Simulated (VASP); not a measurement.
# KCl (Fm-3m) in VASP: relaxation of cell and atoms with PBE+D3(BJ)

Aim: the relaxation of cell and atoms of KCl with PBE+D3(BJ).

Program: VASP 6.6.1. These are calculated values, not measurements. Logs are shortened: lines on timing, memory, paths and dates and some standing lists are left out, and cuts for length are marked.

### 1 The cell of the first run

It takes space group Fm-3m (No. 225, cubic). Conventional cell: a = 6.378 Å, b = 6.378 Å, c = 6.378 Å, α = 90.00°, β = 90.00°, γ = 90.00°. Within 4.2 Å of K (site symmetry m-3m) lie 6 Cl at 3.19 Å. Within 4.2 Å of Cl (site symmetry m-3m) lie 6 K at 3.19 Å.

### 2 Relaxation of cell and atoms, PBE+D3(BJ)

The input, INCAR:

```
PREC = Accurate ; ENCUT = 500
EDIFF = 1E-7 ; ISMEAR = 0
SIGMA = 0.02 ; LREAL = F
LASPH = T ; NELM = 120
ALGO = Normal ; ISIF = 3
LWAVE = F ; LCHARG = F
GGA = PE ; IVDW = 12
IBRION = 2 ; NSW = 70
EDIFFG = -0.005 ; GGA_COMPAT = F
NELMIN = 4
```

The input, KPOINTS:

```
Automatic mesh
0
Gamma
  6 6 6
```

The input, POSCAR:

```
KCl
1.0
    0.0000000000      3.1891817107      3.1891817107
    3.1891817107      0.0000000000      3.1891817107
    3.1891817107      3.1891817107      0.0000000000
K Cl
1 1
Direct
    0.0000000000      0.0000000000      0.0000000000
    0.5000000000      0.5000000000      0.5000000000
```

Potentials or basis: VASP PAW PBE potentials, release 64 (K_sv, Cl).

Run with:

```bash
> cat potpaw_PBE.64/K_sv/POTCAR potpaw_PBE.64/Cl/POTCAR > POTCAR
> mpirun -np 1 vasp_std > vasp.out
```

OUTCAR:

```text
PREC = Accurate
   ENCUT = 500
   EDIFF = 1E-7
   ISMEAR = 0
   LREAL = F
   LASPH = T
   NELM = 120
   ISIF = 3
   GGA = PE
   IVDW = 12
   IBRION = 2
   NSW = 70
   EDIFFG = -0.005
   NELMIN = 4
 IVDW          = 12

 ion  position               nearest neighbor table
   1  0.000  0.000  0.000-   2 3.19   2 3.19   2 3.19   2 3.19   2 3.19   2 3.19
   2  0.500  0.500  0.500-   1 3.19   1 3.19   1 3.19   1 3.19   1 3.19   1 3.19

  LATTYP: Found a face centered cubic cell.
 ALAT       =     6.3783634214

  Lattice vectors:

 A1 = (   0.0000000000,   3.1891817107,   3.1891817107)
 A2 = (   3.1891817107,   0.0000000000,   3.1891817107)
 A3 = (   3.1891817107,   3.1891817107,   0.0000000000)

Analysis of symmetry for initial positions (statically):
=====================================================================
 Subroutine PRICEL returns:
 Original cell was already a primitive cell.

 Routine SETGRP: Setting up the symmetry group for a
 face centered cubic supercell.

 Subroutine GETGRP returns: Found 48 space group operations
 (whereof 48 operations were pure point group operations)
 out of a pool of 48 trial point group operations.

The static configuration has the point symmetry O_h .

Analysis of symmetry for dynamics (positions and initial velocities):
=====================================================================
 Subroutine PRICEL returns:
 Original cell was already a primitive cell.

 Routine SETGRP: Setting up the symmetry group for a
 face centered cubic supercell.

 Subroutine GETGRP returns: Found 48 space group operations
 (whereof 48 operations were pure point group operations)
 out of a pool of 48 trial point group operations.

The dynamic configuration has the point symmetry O_h .

 Subroutine INISYM returns: Found 48 space group operations
 (whereof 48 operations are pure point group operations),
 and found     1 'primitive' translations

----------------------------------------------------------------------------------------

                                     Primitive cell

  volume of cell :      64.8736

  direct lattice vectors                    reciprocal lattice vectors
     0.000000000  3.189181711  3.189181711    -0.156780029  0.156780029  0.156780029
     3.189181711  0.000000000  3.189181711     0.156780029 -0.156780029  0.156780029
     3.189181711  3.189181711  0.000000000     0.156780029  0.156780029 -0.156780029

  length of vectors
     4.510184028  4.510184028  4.510184028     0.271550975  0.271550975  0.271550975

  position of ions in fractional coordinates (direct lattice)
     0.000000000  0.000000000  0.000000000
     0.500000000  0.500000000  0.500000000

  ion indices of the primitive-cell ions
   primitive index   ion index
                 1           1
                 2           2

----------------------------------------------------------------------------------------

 KPOINTS: Automatic mesh

Automatic generation of k-mesh.
 Grid dimensions read from file:
 generate k-points for:    6    6    6

 Generating k-lattice:

  Cartesian coordinates                     Fractional coordinates (reciprocal lattice)
    -0.026130005  0.026130005  0.026130005     0.166666667  0.000000000  0.000000000
     0.026130005 -0.026130005  0.026130005     0.000000000  0.166666667  0.000000000
     0.026130005  0.026130005 -0.026130005     0.000000000  0.000000000  0.166666667

  Length of vectors
     0.045258496  0.045258496  0.045258496

  Shift w.r.t. Gamma in fractional coordinates (k-lattice)
     0.000000000  0.000000000  0.000000000

 Subroutine IBZKPT returns following result:
 ===========================================

 Found     16 irreducible k-points:

 Following reciprocal coordinates:
            Coordinates               Weight
  0.000000  0.000000  0.000000      1.000000
  0.166667  0.000000  0.000000      8.000000
  0.333333  0.000000  0.000000      8.000000
  0.500000  0.000000  0.000000      4.000000
  0.166667  0.166667  0.000000      6.000000
  0.333333  0.166667  0.000000     24.000000
[... 8 lines left out ...]
 -0.333333  0.333333  0.166667     24.000000
 -0.333333  0.500000  0.166667     12.000000
   k-points           NKPTS =     16   k-points in BZ     NKDIM =     16   number of bands    NBANDS=     12
   number of dos      NEDOS =    301   number of ions     NIONS =      2
   total plane-waves  NPLWV =  46656
   dimension x,y,z NGX =    36 NGY =   36 NGZ =   36
   dimension x,y,z NGXF=    72 NGYF=   72 NGZF=   72
   ions per type =               1   1
   NGX,Y,Z   is equivalent  to a cutoff of  13.27, 13.27, 13.27 a.u.
   NGXF,Y,Z  is equivalent  to a cutoff of  26.54, 26.54, 26.54 a.u.
 SYSTEM =  unknown system
   PREC   = accura    normal or accurate (medium, high low for compatibility)
   ISTART =      0    job   : 0-new  1-cont  2-samecut
   ICHARG =      2    charge: 1-file 2-atom 10-const
   ISPIN  =      1    spin polarized calculation?
   LNONCOLLINEAR =      F non collinear calculations
   LSORBIT =      F    spin-orbit coupling
   LASPH  =      T    aspherical Exc in radial PAW
   ENCUT  =  500.0 eV  36.75 Ry    6.06 a.u.   8.22  8.22  8.22*2*pi/ulx,y,z
   NELM   =    120;   NELMIN=  4; NELMDL= -5     # of ELM steps
   EDIFF  = 0.1E-06   stopping-criterion for ELM
   LREAL  =      F    real-space projection
   EDIFFG = -.5E-02   stopping-criterion for IOM
   NSW    =     70    number of steps for IOM
   IBRION =      2    ionic relax: 0-MD 1-quasi-New 2-CG
   NFREE  =      1    steps in history (QN), initial steepest desc. (CG)
   ISIF   =      3    stress and relaxation
   ISYM   =      2    0-nonsym 1-usesym 2-fastsym
   POTIM  = 0.5000    time-step for ionic-motion
   TEBEG  =    0.0;   TEEND  =   0.0 temperature during run
   PSTRESS=    0.0 pullay stress
   NELECT =      16.0000    total number of electrons
   NUPDOWN=      -1.0000    fix difference up-down
   EMIN   =  10.00;   EMAX   =-10.00  energy-range for DOS
   EFERMI =   0.00;   METHOD = LEGACY
   ISMEAR =     0;   SIGMA  =   0.02  broadening in eV -4-tet -1-fermi 0-gaus
   EFERMI_NEDOS =   21; number of points for ismear=-14 and -15
   IALGO  =     38    algorithm
   IMIX   =      4    mixing-type and parameters
     AMIX     =   0.40;   BMIX     =  1.00
     AMIX_MAG =   1.60;   BMIX_MAG =  1.00
  volume/ion in A,a.u.               =      32.44       218.89
  Fermi-wavevector in a.u.,A,eV,Ry     =   1.026657  1.940101 14.340888  1.054026
  Thomas-Fermi vector in A             =   2.160562
   LORBIT       =      0    0 simple, 1 ext, 2 COOP (PROOUT), +10 PAW based schemes
   GGA     = PE    functional components
   LHFCALC =     F    Hartree Fock is set to
   AEXX    =    0.0000 exact exchange contribution
   IVDW    =    12    specifies the selected vdW correction
   LEPSILON=     F    determine dielectric tensor
   LRPA    =     F    only Hartree local field effects (RPA)
 conjugate gradient relaxation of ions
 non-spin polarized calculation
 Gauss-broadening in eV      SIGMA  =   0.02
  energy-cutoff  :      500.00
  volume of cell :       64.87
 maximum number of plane-waves:      1676
 NGX is ok and might be reduce to    36

--------------------------------------- Ionic step        1  -------------------------------------------

 number of electron      15.9999998 magnetization

 Free energy of the ion-electron system (eV)
  ---------------------------------------------------
  ext. energy  EPLUGINS =         0.00000000
  ---------------------------------------------------
  free energy    TOTEN  =        -6.81075958 eV

  energy without entropy =       -6.81075958  energy(sigma->0) =       -6.81075958

------------------------ aborting loop because EDIFF is reached ----------------------------------------

 Edisp (eV)   -0.37253

 E8    (eV) :    -0.1694

  FORCE on cell =-STRESS in cart. coord.  units (eV):
  Direction    XX          YY          ZZ          XY          YZ          ZX
  --------------------------------------------------------------------------------------
  -------------------------------------------------------------------------------------
  Total      -0.36046    -0.36046    -0.36046     0.00000     0.00000     0.00000
  in kB      -8.90236    -8.90236    -8.90236     0.00000     0.00000     0.00000
  external pressure =       -8.90 kB  Pullay stress =        0.00 kB

 VOLUME and BASIS-vectors are now :
 -----------------------------------------------------------------------------
  energy-cutoff  :      500.00
  volume of cell :       64.87
      direct lattice vectors                 reciprocal lattice vectors
     0.000000000  3.189181711  3.189181711    -0.156780029  0.156780029  0.156780029
     3.189181711  0.000000000  3.189181711     0.156780029 -0.156780029  0.156780029
     3.189181711  3.189181711  0.000000000     0.156780029  0.156780029 -0.156780029
[... 81 lines left out ...]
 POSITION                                       TOTAL-FORCE (eV/Angst)
 -----------------------------------------------------------------------------------
      0.00000      0.00000      0.00000        -0.000000     -0.000000     -0.000000
      3.13590      3.13590      3.13590         0.000000      0.000000      0.000000
 -----------------------------------------------------------------------------------
    total drift:                                0.000000      0.000000      0.000000

  FREE ENERGIE OF THE ION-ELECTRON SYSTEM (eV)
  ---------------------------------------------------
  free  energy   TOTEN  =        -7.1930161413 eV

  energy  without entropy=       -7.1930161413  energy(sigma->0) =       -7.19301614

--------------------------------------- Ionic step        4  -------------------------------------------

 number of electron      16.0000002 magnetization

 Free energy of the ion-electron system (eV)
  ---------------------------------------------------
  ext. energy  EPLUGINS =         0.00000000
  ---------------------------------------------------
  free energy    TOTEN  =        -6.80028411 eV

  energy without entropy =       -6.80028411  energy(sigma->0) =       -6.80028411

 E-fermi :  -1.6547     XC(G=0):  -7.5890

 val. band max:       -1.7929608708   @ k =   0.0000   0.0000   0.0000
 cond. band min:       3.4363796590   @ k =   0.0000   0.0000   0.0000
 fundamental gap:      5.2293405298
 Fermi energy:        -1.6547471892

 k-point     1 :       0.0000    0.0000    0.0000
  band No.  band energies     occupation
      1     -28.9615      2.00000
      2     -13.9246      2.00000
      3     -12.4225      2.00000
      4     -12.4225      2.00000
      5     -12.4225      2.00000
      6      -1.7930      2.00000
      7      -1.7930      2.00000
      8      -1.7930      2.00000
      9       3.4364      0.00000
     10       6.5942      0.00000
     11       6.5942      0.00000
     12       6.5942      0.00000

 k-point     2 :       0.1667    0.0000    0.0000
  band No.  band energies     occupation
      1     -28.9587      2.00000
      2     -13.9775      2.00000
      3     -12.4249      2.00000
      4     -12.4249      2.00000
      5     -12.3557      2.00000
      6      -2.1134      2.00000
      7      -1.8812      2.00000
      8      -1.8812      2.00000
      9       4.0783      0.00000
     10       6.4256      0.00000
     11       6.9427      0.00000
     12       6.9427      0.00000
[... 234 lines left out ...]
 POSITION                                       TOTAL-FORCE (eV/Angst)
 -----------------------------------------------------------------------------------
      0.00000      3.13370      3.13370         0.000000      0.000000     -0.000000
      3.13370      3.13370      3.13370        -0.000000     -0.000000      0.000000
 -----------------------------------------------------------------------------------
    total drift:                               -0.000000     -0.000000      0.000000

  FREE ENERGIE OF THE ION-ELECTRON SYSTEM (eV)
  ---------------------------------------------------
  free  energy   TOTEN  =        -7.1930324040 eV

  energy  without entropy=       -7.1930324040  energy(sigma->0) =       -7.19303240

 reached required accuracy - stopping structural energy minimisation
```

Run time: 46 s. Hardware: 1 thread of Intel Xeon 8481C, shared host; peak memory 0.23 GiB.

What came out:

- Free energy: -7.1930 eV
- Relaxed volume: 30.77 Å³/atom
- Relaxed cell: a = 4.432 Å, b = 4.432 Å, c = 4.432 Å, α = 60.00°, β = 60.00°, γ = 60.00°
- Space group after relaxing (to 0.1 Å): Fm-3m (No. 225)
- Energy gained by relaxing: 4.9 meV/atom
- Ionic steps: 4
- Pressure after relaxing: 0.0 GPa
- Band gap on the k mesh: 5.23 eV
- Dispersion energy per atom: -0.196 eV

The path:
```
step  energy change (eV)  largest force (eV/Å)  pressure (GPa)  volume (Å³)
   1              0.0000                0.0000           -0.89        64.87
   2             -0.0072                0.0000           -0.48        63.20
   3             -0.0097                0.0000           -0.04        61.68
   4             -0.0097                0.0000            0.00        61.55
```

Final structure:
```
K Cl
1.0
     0.00000    3.13370    3.13370
     3.13370    0.00000    3.13370
     3.13370    3.13370    0.00000
K Cl
1 1
Cartesian
  0.0000 3.1337 3.1337
  3.1337 3.1337 3.1337
```

Levels at points of the mesh, in eV from the valence-band top:
```tsv
k point	band 5	band 6	band 7	band 8	band 9	band 10	band 11	band 12
(0.00, 0.00, 0.00)	-10.63	0.00	0.00	0.00	5.23	8.39	8.39	8.39
(0.50, 0.00, 0.00)	-10.38	-1.07	-0.33	-0.33	7.63	8.65	10.57	10.57
(0.50, 0.50, 0.00)	-10.69	-0.67	-0.23	-0.23	6.52	8.40	10.15	10.26
```
